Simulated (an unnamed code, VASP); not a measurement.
**Two plane-wave programs on H**

```xyz
2
Lattice="-1.6915 1.6915 2.0585 1.6915 -1.6915 2.0585 1.6915 1.6915 -2.0585" Properties=species:S:1:pos:R:3 pbc="T T T"
H     0.0000    0.0000    0.3711
H     0.0000    0.0000    3.7459
```

Alike in both runs: task relaxation of cell and atoms; functional r2SCAN; k mesh 11 × 11 × 11; occupations fermi-dirac, width 0.05 eV; no spin polarisation.

|  | VASP | unnamed code |
| --- | --- | --- |
| version | VASP 6.6.1 | unnamed code |
| potentials or method | VASP PAW PBE potentials, release 64 (H) | unnamed-code PAW |
| plane-wave cutoff (eV) | 600 | 500 |
| valence electrons in the cell | 2 | 2 |

The unnamed code gave:

| Property | Result |
| --- | --- |
| gap on the k mesh at the Fermi level, each at its own relaxed structure (eV) | 10.35 |
| relaxed volume (Å³/atom) | 15.59 |
| relaxed cell length with the largest relative difference (Å) | 3.480 |

Task: Estimate VASP's values.

Result: gap on the k mesh at the Fermi level, each at its own relaxed structure (eV): 9.98; relaxed volume (Å³/atom): 12.94; relaxed cell length with the largest relative difference (Å): 3.258.

VASP's potentials were made for PBE, not for r2SCAN. One of these differences is far larger than is usual between the two programs; its cause wasn't traced.

Noted on the unnamed code's run: the volume moved by over 15 %; odd divisions of the mesh miss points on the zone boundary, where band edges often lie, so the gap on the mesh can be too wide; the plane-wave basis is chosen anew once the cell has moved, so the energies of steps on either side of that aren't comparable.

How long it took:

|  | VASP | unnamed code |
| --- | --- | --- |
| wall time | not given | 16 s |
| run on | 1 core | 2 threads |
| processor | Intel Xeon 6975P-C (Granite Rapids) | Arm Neoverse V2 |
| launch command | `mpirun -np 1 vasp_std > vasp.out` | `dft run input.yaml --threads 2 --pin off --max-ram 5632MiB --backend cpu --events-out ev --progress --plain --runs-dir out` |

Each time is that of a single run on a shared host, so it is rough. The unnamed code's time covers its whole relaxation, of 13 steps. The unnamed code was a development build.
